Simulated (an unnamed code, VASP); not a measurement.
**Cu in VASP and in the unnamed code**

```
CELL_PARAMETERS angstrom
-1.44769 1.44769 1.36931
1.44769 -1.44769 1.36931
2.89538 2.89538 0.00000
ATOMIC_POSITIONS crystal
Cu 0.97916 0.98822 0.00742
Cu 0.52084 0.51178 0.49258
```

Alike in both runs: task single point; functional r2SCAN; k mesh 14 × 14 × 8; occupations gaussian, width 0.15 eV; no spin polarisation.

```csv
,VASP,unnamed code
version,VASP 6.6.1,unnamed code
potentials or method,"VASP PAW PBE potentials, release 64 (Cu)","scalar-relativistic, plane waves, PAW"
plane-wave cutoff (eV),520,500
valence electrons in the cell,22,38
```

```tsv
	VASP	unnamed code	unnamed code less VASP
gap on the k mesh at the Fermi level (eV)	none	none	-
pressure (GPa)	1.3	0.6	-0.68
traceless stress, the component that is largest in VASP (GPa)	0.84	0.80	-0.040
rms of the force components (eV/Å)	0.336	0.333	-0.0024
```

VASP's potentials were made for PBE, not for r2SCAN. Atom by atom the forces differ by 0.006 eV/Å (rms over components). A gap of «none» marks a metal or a gap that the smearing closes. With one functional, cell and mesh, what is left measures potentials, basis and numerics. VASP's potentials hold 22 valence electrons a cell and the unnamed code's 38, so a difference there can come from the potentials and not from the codes.

Run times:

|  | VASP | unnamed code |
| --- | --- | --- |
| wall time | not given | 30 s |
| run on | 1 core | 1 thread |
| processor | Intel Xeon Platinum 8488C (Sapphire Rapids) | Intel Xeon Platinum 8488C (Sapphire Rapids) |
| launch command | `mpirun -np 1 vasp_std > vasp.out` | `dft run input.yaml --threads 1 --pin off --max-ram 2560MiB --backend cpu --events-out ev --progress --plain --runs-dir out` |

Each time is that of a single run on a host shared with other jobs, which can slow it. A time includes anything else that the run computed. The unnamed code was a development build.
